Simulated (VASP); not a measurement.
# Be2Sn (Fm-3m) in VASP: single point with PBE

Aim: the single point of Be2Sn with PBE.

All numbers are computed with VASP 6.6.1; they aren't measurements. Logs are shortened: lines on timing, memory, paths and dates and some standing lists are left out, and cuts for length are marked.

## Step 1: The cell of the first run

The structure is cubic, space group Fm-3m (No. 225). Conventional cell: a = 5.803 Å, b = 5.803 Å, c = 5.803 Å, α = 90.00°, β = 90.00°, γ = 90.00°. Sn (site symmetry m-3m) has 8 Be at 2.51 Å within 3.3 Å. Be (site symmetry -43m) has 4 Sn at 2.51 Å and 6 Be at 2.90 Å within 3.3 Å.

## Step 2: Single point, PBE, non-collinear spin, zero start, spin-orbit coupling

Contents of INCAR:

```
PREC     = Accurate       # precision mode
ENCUT    = 600            # plane-wave cutoff, eV
EDIFF    = 1E-6           # SCF threshold, eV
ISMEAR   = -1             # smearing method
SIGMA    = 0.02           # smearing width, eV
LREAL    = F              # projectors in reciprocal space
LASPH    = T              # aspherical terms in the spheres
NELM     = 200            # most SCF steps
ALGO     = Normal         # electronic algorithm
ISIF     = 2              # what is computed and relaxed
LWAVE    = F              # write WAVECAR
LCHARG   = F              # write CHGCAR
MAGMOM   = 0 0 0 0 0 0 0 0 0 # initial moments
LORBIT   = 11             # projections on sites
LSORBIT  = T              # spin-orbit coupling
GGA_COMPAT= F            
LORBMOM  = T            
GGA      = PE             # functional
NBANDS   = 31             # bands
```

Contents of KPOINTS:

```
Automatic mesh
0
Gamma
  6 6 6
```

Contents of POSCAR:

```
Be2Sn
1.0
    0.0000000000      2.9015655603      2.9015655603
    2.9015655603      0.0000000000      2.9015655603
    2.9015655603      2.9015655603      0.0000000000
Sn Be
1 2
Direct
    0.0000000000      0.0000000000      0.0000000000
    0.2500000000      0.2500000000      0.2500000000
    0.7500000000      0.7500000000      0.7500000000
```

Potentials or basis: VASP PAW PBE potentials, release 64 (Sn_d, Be).

Command:

```sh
$ cat potpaw_PBE.64/Sn_d/POTCAR potpaw_PBE.64/Be/POTCAR > POTCAR
$ mpirun -np 1 vasp_ncl > vasp.out
```

OUTCAR:

```text
PREC = Accurate
   ENCUT = 600
   EDIFF = 1E-6
   ISMEAR = -1
   LREAL = F
   LASPH = T
   NELM = 200
   ISIF = 2
   LORBIT = 11
   LSORBIT = T
   GGA = PE

 ion  position               nearest neighbor table
   1  0.000  0.000  0.000-   3 2.51   3 2.51   3 2.51   2 2.51   3 2.51   2 2.51   2 2.51   2 2.51

   2  0.250  0.250  0.250-   1 2.51   1 2.51   1 2.51   1 2.51
   3  0.750  0.750  0.750-   1 2.51   1 2.51   1 2.51   1 2.51

  LATTYP: Found a face centered cubic cell.
 ALAT       =     5.8031311206

  Lattice vectors:

 A1 = (   0.0000000000,   2.9015655603,   2.9015655603)
 A2 = (   2.9015655603,   0.0000000000,   2.9015655603)
 A3 = (   2.9015655603,   2.9015655603,   0.0000000000)

Analysis of symmetry for initial positions (statically):
=====================================================================
 Subroutine PRICEL returns:
 Original cell was already a primitive cell.

 Routine SETGRP: Setting up the symmetry group for a
 face centered cubic supercell.

 Subroutine GETGRP returns: Found 48 space group operations
 (whereof 48 operations were pure point group operations)
 out of a pool of 48 trial point group operations.

The static configuration has the point symmetry O_h .

Analysis of symmetry for dynamics (positions and initial velocities):
=====================================================================
 Subroutine PRICEL returns:
 Original cell was already a primitive cell.

 Routine SETGRP: Setting up the symmetry group for a
 face centered cubic supercell.

 Subroutine GETGRP returns: Found 48 space group operations
 (whereof 48 operations were pure point group operations)
 out of a pool of 48 trial point group operations.

The dynamic configuration has the point symmetry O_h .

Analysis of structural, dynamic, and magnetic symmetry:
=====================================================================
 Subroutine PRICEL returns:
 Original cell was already a primitive cell.

 Routine SETGRP: Setting up the symmetry group for a
 face centered cubic supercell.

 Subroutine GETGRP returns: Found 48 space group operations
 (whereof 48 operations were pure point group operations)
 out of a pool of 48 trial point group operations.

The overall configuration has the point symmetry O_h .

 Subroutine INISYM returns: Found 48 space group operations
 (whereof 48 operations are pure point group operations),
 and found     1 'primitive' translations

----------------------------------------------------------------------------------------

                                     Primitive cell
[... 694 lines left out ...]
      4.35235      4.35235      4.35235        -0.000000     -0.000000     -0.000000
 -----------------------------------------------------------------------------------
    total drift:                                0.000000      0.000000      0.000000

  FREE ENERGIE OF THE ION-ELECTRON SYSTEM (eV)
  ---------------------------------------------------
  free  energy   TOTEN  =        -9.7489270105 eV

  energy  without entropy=       -9.7472903610  energy(sigma->0) =       -9.74810869

 orbital moment (x)

 # of ion     p       d       tot
 ----------------------------------------
  1         0.000   0.000   0.000
  2        -0.000   0.000  -0.000
  3        -0.000   0.000  -0.000
 ----------------------------------------
           -0.000   0.000  -0.000

 orbital moment (y)

 # of ion     p       d       tot
 ----------------------------------------
  1         0.000   0.000   0.000
  2        -0.000   0.000  -0.000
  3        -0.000   0.000  -0.000
 ----------------------------------------
           -0.000   0.000  -0.000

 orbital moment (z)

 # of ion     p       d       tot
 ----------------------------------------
  1         0.000   0.000   0.000
  2         0.000   0.000   0.000
  3         0.000   0.000   0.000
 ----------------------------------------
            0.000   0.000   0.000

 Spin-Orbit-Coupling matrix elements

 Ion:    1  E_soc:     -0.1140456
 l=   1
     0.0000000    -0.0125926    -0.0125926
    -0.0125926     0.0000000    -0.0125926
    -0.0125926    -0.0125926     0.0000000
 l=   2
     0.0000000    -0.0012674     0.0000000    -0.0012674    -0.0051477
    -0.0012674     0.0000000    -0.0038608    -0.0012674    -0.0012869
     0.0000000    -0.0038608     0.0000000    -0.0038608     0.0000000
    -0.0012674    -0.0012674    -0.0038608     0.0000000    -0.0012869
    -0.0051477    -0.0012869     0.0000000    -0.0012869     0.0000000
 l=   3
     0.0000000     0.0000000     0.0000000     0.0000000     0.0000000     0.0000000     0.0000000
     0.0000000     0.0000000     0.0000000     0.0000000     0.0000000     0.0000000     0.0000000
     0.0000000     0.0000000     0.0000000     0.0000000     0.0000000     0.0000000     0.0000000
     0.0000000     0.0000000     0.0000000     0.0000000     0.0000000     0.0000000     0.0000000
[... 29 lines left out ...]
 l=   2
     0.0000000     0.0000000     0.0000000     0.0000000     0.0000000
     0.0000000     0.0000000     0.0000000     0.0000000     0.0000000
     0.0000000     0.0000000     0.0000000     0.0000000     0.0000000
     0.0000000     0.0000000     0.0000000     0.0000000     0.0000000
     0.0000000     0.0000000     0.0000000     0.0000000     0.0000000
 l=   3
     0.0000000     0.0000000     0.0000000     0.0000000     0.0000000     0.0000000     0.0000000
     0.0000000     0.0000000     0.0000000     0.0000000     0.0000000     0.0000000     0.0000000
     0.0000000     0.0000000     0.0000000     0.0000000     0.0000000     0.0000000     0.0000000
     0.0000000     0.0000000     0.0000000     0.0000000     0.0000000     0.0000000     0.0000000
     0.0000000     0.0000000     0.0000000     0.0000000     0.0000000     0.0000000     0.0000000
     0.0000000     0.0000000     0.0000000     0.0000000     0.0000000     0.0000000     0.0000000
     0.0000000     0.0000000     0.0000000     0.0000000     0.0000000     0.0000000     0.0000000

 total charge

# of ion       s       p       d       tot
------------------------------------------
    1        1.090   1.571   9.968  12.628
    2        0.364   0.511   0.000   0.875
    3        0.364   0.511   0.000   0.875
--------------------------------------------------
tot          1.818   2.592   9.968  14.379

 magnetization (x)

# of ion       s       p       d       tot
------------------------------------------
    1       -0.000   0.000   0.000  -0.000
    2        0.000   0.000   0.000   0.000
    3        0.000  -0.000   0.000   0.000
--------------------------------------------------
tot          0.000   0.000   0.000   0.000

 magnetization (y)

# of ion       s       p       d       tot
------------------------------------------
    1        0.000   0.000   0.000   0.000
    2        0.000   0.000   0.000   0.000
    3        0.000   0.000   0.000   0.000
--------------------------------------------------
tot          0.000   0.000   0.000   0.000

 magnetization (z)

# of ion       s       p       d       tot
------------------------------------------
    1       -0.000   0.000   0.000  -0.000
    2       -0.000   0.000   0.000  -0.000
    3       -0.000   0.000   0.000  -0.000
--------------------------------------------------
tot         -0.000   0.000   0.000  -0.000
```

OSZICAR:

```text
N       E                     dE             d eps       ncg     rms          rms(c)
DAV:   1     0.159702108210E+03    0.15970E+03   -0.88684E+03  1048   0.162E+03
DAV:   2     0.119917244208E+02   -0.14771E+03   -0.14126E+03   992   0.478E+02
DAV:   3    -0.890537080931E+01   -0.20897E+02   -0.20553E+02  1197   0.137E+02
DAV:   4    -0.980172467890E+01   -0.89635E+00   -0.89327E+00  1219   0.306E+01
DAV:   5    -0.982888610504E+01   -0.27161E-01   -0.27160E-01  1432   0.549E+00    0.376E+00
DAV:   6    -0.976872712299E+01    0.60159E-01   -0.51129E-02  1402   0.346E+00    0.214E+00
DAV:   7    -0.974851039694E+01    0.20217E-01   -0.23010E-02  1416   0.217E+00    0.115E+00
DAV:   8    -0.974834923576E+01    0.16116E-03   -0.15149E-03  1198   0.343E-01    0.148E-01
DAV:   9    -0.974878620408E+01   -0.43697E-03   -0.13015E-03  1218   0.433E-01    0.558E-02
DAV:  10    -0.974892081437E+01   -0.13461E-03   -0.18651E-04  1252   0.948E-02    0.745E-03
DAV:  11    -0.974892506825E+01   -0.42539E-05   -0.79527E-06  1331   0.274E-02    0.442E-03
DAV:  12    -0.974892719165E+01   -0.21234E-05   -0.24237E-06  1025   0.110E-02    0.152E-03
DAV:  13    -0.974892701046E+01    0.18119E-06   -0.94616E-08   837   0.460E-03
   1 F= -.97489270E+01 E0= -.97481087E+01  d E =-.163665E-02  mag=     0.0000    -0.0000     0.0000
```

Run time: 2.2 min. Hardware: 1 thread of Intel Xeon 8481C, shared host; peak memory 0.38 GiB.

Results:

| Property | Result |
| --- | --- |
| Free energy | -9.7489 eV |
| Pressure | 0.3 GPa |
| Net moment | 0.00 μB per cell |
| Valence electrons inside the program's atomic spheres | Sn 12.63; Be 0.88 |

Moments on the atoms (μB; x, y, z):
```
Sn  0.00 0.00 0.00
Be  0.00 0.00 0.00
Be  0.00 0.00 0.00
```

Caveat: the structure was generated, so it needn't be the stable form of Be2Sn.
